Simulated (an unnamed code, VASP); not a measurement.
## Zr2SbH in VASP and in the unnamed code

```
Zr Sb H
1.0
     3.33312    0.00000    0.00000
     1.56750    3.20464    0.00000
     1.15782    0.45265   13.69233
Zr Sb H
4 2 2
Direct
  0.81218 0.34920 0.57705
  0.24504 0.81687 0.07759
  0.72490 0.29482 0.89351
  0.16057 0.76529 0.39537
  0.44629 0.95555 0.73433
  0.86679 0.42312 0.23603
  0.59292 0.18541 0.04089
  0.15133 0.70975 0.54523
```

Change from the starting cell: the structure that the rattled cell fell into.

Alike in both runs: task single point; functional PBE; k mesh 6 × 6 × 2; occupations gaussian, width 0.1 eV; no spin polarisation.

|  | VASP | unnamed code |
| --- | --- | --- |
| version | VASP 6.6.1 | unnamed code |
| potentials or method | VASP PAW PBE potentials, release 64 (Zr_sv, Sb, H) | scalar-relativistic, plane waves, PAW |
| plane-wave cutoff (eV) | 520 | 420 |
| valence electrons in the cell | 60 | 80 |

VASP gave:

* gap on the k mesh at the Fermi level (eV): none
* pressure (GPa): 0.4
* traceless stress, the component that is largest in VASP (GPa): -0.69
* rms of the force components (eV/Å): 0.047

Question: Estimate the unnamed code's values.

Answer: gap on the k mesh at the Fermi level (eV): none; pressure (GPa): 0.4; traceless stress, the component that is largest in VASP (GPa): -0.67; rms of the force components (eV/Å): 0.046.

Atom by atom the forces differ by 0.002 eV/Å (rms over components). A gap of «none» marks a metal or a gap that the smearing closes. VASP's potentials hold 60 valence electrons a cell and the unnamed code's 80, so a difference there can come from the potentials and not from the codes.

Spin-orbit coupling is off throughout.

How long it took:

- unnamed code: 21 s of wall time on 1 thread of an Arm Neoverse V2, started by `dft run input.yaml --threads 1 --pin off --max-ram 2048MiB --backend cpu --events-out ev --progress --plain --runs-dir out`.

Each run was timed once on a shared host, so it is rough. A run may also have computed things that aren't shown. The unnamed code was a development build. These times show the scale of the cost.
